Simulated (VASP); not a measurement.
Crystal: Hf.

```
Hf
1.0
     0.00000    2.23527    2.23527
     2.23527    0.00000    2.23527
     2.23527    2.23527    0.00000
Hf
1
Direct
  0.00000 0.00000 0.00000
```

This isn't the form of Hf at room conditions, which is hcp.

```yaml
Program: VASP 6.6.1
Task: relaxation of cell and atoms
Functional: PBEsol
Potentials_or_basis: VASP PAW PBE potentials, release 64 (Hf_pv)
Cutoff: 500 eV
k_mesh: 16 × 16 × 16
Occupations: gaussian, width 0.1 eV
Spin: no spin polarisation
```

At the start: pressure -4.0 GPa; volume 22.34 Å³/atom.

Question: Where does the relaxation end?

Answer: Over 6 steps the energy falls by 11.2 meV/atom and the volume is 21.47 Å³/atom (-3.9 %); space group Fm-3m (No. 225, to 0.1 Å) before and after.

Step by step:
```
step  energy change (eV)  largest force (eV/Å)  pressure (GPa)  volume (Å³)
   1              0.0000                0.0000           -4.01        22.34
   2              0.0024                0.0000            5.02        20.58
   3             -0.0112                0.0000           -0.03        21.48
   4             -0.0112                0.0000            0.05        21.46
   5             -0.0112                0.0000           -0.04        21.48
   6             -0.0112                0.0000            0.00        21.47
```

Final structure:
```cif
data_structure
_symmetry_space_group_name_H-M 'P 1'
_symmetry_Int_Tables_number 1
_cell_length_a 3.1198
_cell_length_b 3.1198
_cell_length_c 3.1198
_cell_angle_alpha 60.000
_cell_angle_beta 60.000
_cell_angle_gamma 60.000
_cell_volume 21.47
loop_
_atom_site_label
_atom_site_type_symbol
_atom_site_fract_x
_atom_site_fract_y
_atom_site_fract_z
_atom_site_occupancy
Hf1 Hf 0.00000 0.00000 0.00000 1
```

Caveat: the PAW data sets were made with another functional, which shifts forces and pressure a little.

Timing: the PBEsol cell relaxation behind this took 66 s on one MPI rank of Intel Xeon 8259CL. Command: `mpirun -np 1 vasp_std > vasp.out`. The host was shared with other jobs.
